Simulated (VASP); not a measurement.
Here is a VASP 6.6.1 calculation.

Contents of INCAR:

```
SYSTEM = NaH6
PREC     = Accurate       ! precision mode
ENCUT    = 500            ! plane-wave cutoff, eV
EDIFF    = 1E-6           ! SCF threshold, eV
ISMEAR   = 0              ! smearing method
SIGMA    = 0.2            ! smearing width, eV
LREAL    = .False.        ! projectors in reciprocal space
LASPH    = .True.         ! aspherical terms in the spheres
NELM     = 120            ! most SCF steps
ALGO     = Normal         ! electronic algorithm
ISIF     = 2              ! what is computed and relaxed
LWAVE    = .False.        ! write WAVECAR
LCHARG   = .True.         ! write CHGCAR
GGA      = PE             ! functional
LELF     = .True.         ! ELF
LVHAR    = .True.       
NBANDS   = 16             ! bands
GGA_COMPAT= .False.
```

The input KPOINTS:

```
regular mesh
0
Gamma
  6 6 6
  0 0 0
```

Contents of POSCAR:

```
NaH6
1.0
    4.0335219257      0.0000000000      0.0000000000
    0.0000000000      4.0335219257      0.0000000000
    0.0000000000      0.0000000000      4.0335219257
Na H
1 6
Direct
    0.5000000000      0.5000000000      0.5000000000
    0.0000000000      0.0000000000      0.3991693561
    0.0000000000      0.0000000000      0.6008306439
    0.3991693561      0.0000000000      0.0000000000
    0.6008306439      0.0000000000      0.0000000000
    0.0000000000      0.3991693561      0.0000000000
    0.0000000000      0.6008306439      0.0000000000
```

Potentials or basis: VASP PAW PBE potentials, release 64 (Na_pv, H).

The run is started by

```console
$ cat potpaw_PBE.64/Na_pv/POTCAR potpaw_PBE.64/H/POTCAR > POTCAR
$ mpirun -np 1 vasp_std > vasp.out
```

Predict the band gap on the k mesh.

zero (an odd number of electrons rules out a gap without spin polarisation).

What does it give for the largest force?

0.033 eV/Å.

Forces in eV/Å, atoms in the order of the input:
```
Na   0.000  0.000  0.000
H    0.000  0.000 -0.033
H    0.000  0.000  0.033
H   -0.033  0.000  0.000
H    0.033  0.000  0.000
H    0.000 -0.033  0.000
H    0.000  0.033  0.000
```

Caveat: an odd number of electrons without spin polarisation forces a metal; a magnetic or distorted state may lie lower.

Time and hardware: the PBE single point behind this (7 atoms in its input) took 19 s of wall time on one MPI rank of Intel Xeon 8481C. The host was shared with other jobs, which can slow a run.
